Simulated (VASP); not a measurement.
Here is a VASP 6.6.1 calculation.

Contents of POSCAR:

```
SnSe2
1.0
    3.9118971866      0.0000000000      0.0000000000
   -1.9559485933      3.3878023406      0.0000000000
    0.0000000000      0.0000000000     30.0650267632
Sn Se
1 2
Direct
    0.0000000000      0.0000000000      0.2993511388
    0.3333333333      0.6666666667      0.3508675379
    0.6666666667      0.3333333333      0.2478347397
```

Contents of INCAR.step1:

```
PREC = Accurate ; ENCUT = 400
EDIFF = 1E-5 ; ISMEAR = 0
SIGMA = 0.01 ; LREAL = F
LASPH = T ; NELM = 120
ALGO = Normal ; ISIF = 2
LWAVE = T ; LCHARG = F
LDIPOL = T ; IDIPOL = 3
DIPOL = 0.5 0.5 0.299 ; NBANDS = 20
GGA = PE ; GGA_COMPAT = F
NELMDL = -8
```

Contents of INCAR.step2:

```
PREC = Accurate ; ENCUT = 400
EDIFF = 1E-6 ; ISMEAR = 0
SIGMA = 0.01 ; LREAL = F
LASPH = T ; NELM = 120
ALGO = Normal ; ISIF = 2
LWAVE = F ; LCHARG = F
LDIPOL = T ; IDIPOL = 3
DIPOL = 0.5 0.5 0.299 ; GGA = PE
LHFCALC = T ; HFSCREEN = 0.2079
PRECFOCK = Normal ; NBANDS = 20
ISTART = 1 ; GGA_COMPAT = F
```

Contents of KPOINTS:

```
regular mesh
0
Gamma
  6 6 1
```

Potentials or basis: VASP PAW PBE potentials, release 64 (Sn_d, Se).

Command:

```console
$ cat potpaw_PBE.64/Sn_d/POTCAR potpaw_PBE.64/Se/POTCAR > POTCAR
$ cp INCAR.step1 INCAR
$ mpirun -np 1 vasp_std > vasp.out
$ cp INCAR.step2 INCAR
$ mpirun -np 1 vasp_std > vasp.out
```

Estimate the band gap on the k mesh.

1.56 eV (least direct gap 1.84 eV).

Estimate the largest force.

0.181 eV/Å.

Forces on the atoms (eV/Å):
```
Sn   0.000  0.000  0.000
Se   0.000  0.000 -0.181
Se   0.000  0.000  0.181
```

Caveat: the cell differs from its parent crystal (strain +2.0%); the PAW data sets were made with another functional, which shifts forces and pressure a little; spin-orbit coupling is left out, which moves the levels of the heavy elements.

Time and hardware: a run of the HSE06 single point behind this (3 atoms in its input) needed 27 min on one MPI rank of Intel Xeon Platinum 8259CL (Skylake/Cascade Lake). The host was shared with other jobs.
